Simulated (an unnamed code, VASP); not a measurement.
# Au: VASP beside the unnamed code

```
Au
1.0
     0.00000    1.99346    1.99346
     1.99346    0.00000    1.99346
     1.99346    1.99346    0.00000
Au
1
Direct
  0.00000 0.00000 0.00000
```

Alike in both runs: task single point; functional HSE06; k mesh 6 × 6 × 6; occupations fermi-dirac, width 0.05 eV; no spin polarisation.

```csv
,VASP,unnamed code
version,VASP 6.6.1,unnamed code
potentials or method,"VASP PAW PBE potentials, release 64 (Au)",unnamed-code PAW
plane-wave cutoff (eV),520,420
valence electrons in the cell,11,19
```

```csv
,VASP,unnamed code,unnamed code less VASP
gap on the k mesh at the Fermi level (eV),none,none,-
pressure (GPa),22.6,22.6,0.00
```

A gap of «none» marks a metal or a gap that the smearing closes. The functional is the same, so the differences come from potentials, cutoffs and numerics. VASP's potentials hold 11 valence electrons a cell and the unnamed code's 19, so a difference there can come from the potentials and not from the codes.

The k mesh is coarse, so the values compare programs but aren't converged. Spin-orbit coupling is off throughout.

Time and hardware:

|  | VASP | unnamed code |
| --- | --- | --- |
| wall time | not given | 8.4 s |
| run on | 1 core | 2 threads |
| processor | Intel Xeon 6975P-C (Granite Rapids) | AMD EPYC 7R43 (Zen 3) |
| launch command | `mpirun -np 1 vasp_std > vasp.out` | `dft run input.yaml --threads 2 --pin off --max-ram 5632MiB --backend cpu --events-out ev --progress --plain --runs-dir out` |

Each run was timed once on a host shared with other jobs, which can slow it. A time includes anything else that the run computed. The unnamed code was a development build.
